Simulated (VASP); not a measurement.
## Ni2Ge: single point with PBEsol

Crystal: Ni2Ge.

```
Ni Ge
1.0
     3.85280    0.00000    0.00000
    -1.92640    3.33663    0.00000
     0.00000    0.00000    4.86364
Ni Ge
4 2
Cartesian
  1.9264 1.1122 1.2159
  0.0000 2.2244 3.6477
  0.0000 0.0000 0.0000
  0.0000 0.0000 2.4318
  1.9264 1.1122 3.6477
  0.0000 2.2244 1.2159
```

This cell differs from its parent crystal: equal strain along all axes, cell held: -3.0 %.

```json
{
 "Program": "VASP 6.6.1",
 "Task": "single point",
 "Functional": "PBEsol",
 "Potentials or basis": "VASP PAW PBE potentials, release 64 (Ni, Ge_d)",
 "Cutoff": "520 eV",
 "k mesh": "12 × 12 × 8",
 "Occupations": "gaussian, width 0.1 eV",
 "Spin": "no spin polarisation"
}
```

The pressure is 23.3 GPa and the band gap on the k mesh is zero (bands 34 and 35 overlap by 3.26 eV).

Stress tensor (GPa, compression positive):
```
24.51  0.00  0.00
 0.00 24.51  0.00
 0.00  0.00 20.86
```

Levels at points of the mesh, in eV from the Fermi level:
| k point | band 30 | band 31 | band 32 | band 33 | band 34 | band 35 | band 36 | band 37 | band 38 | band 39 |
| --- | --- | --- | --- | --- | --- | --- | --- | --- | --- | --- |
| (0.00, 0.00, 0.00) | -1.20 | -0.68 | -0.68 | 0.16 | 2.60 | 2.99 | 2.99 | 3.09 | 3.09 | 3.39 |
| (0.50, 0.00, 0.00) | -1.51 | -1.39 | -1.34 | -1.14 | -0.74 | -0.59 | 0.97 | 1.93 | 3.43 | 3.93 |
| (0.00, 0.00, 0.50) | -1.30 | -1.30 | -1.30 | 1.83 | 1.83 | 3.55 | 3.55 | 3.55 | 3.56 | 4.73 |
| (0.50, 0.00, 0.50) | -1.72 | -1.38 | -1.38 | -0.97 | -0.97 | 0.98 | 0.98 | 2.94 | 2.94 | 6.60 |

It took 3.5 min on 1 thread of Intel(R) Xeon(R) Platinum 8488C (Sapphire Rapids), with other jobs on the host, peak memory 0.32 GiB.

Caveat: the cell differs from its parent crystal (equal strain along all axes, cell held: -3.0 %); the cell stands under pressure; the PAW data sets were made with another functional, which shifts forces and pressure a little. Spin polarisation is off, so any magnetic state and its effect on volume and gap are missing.
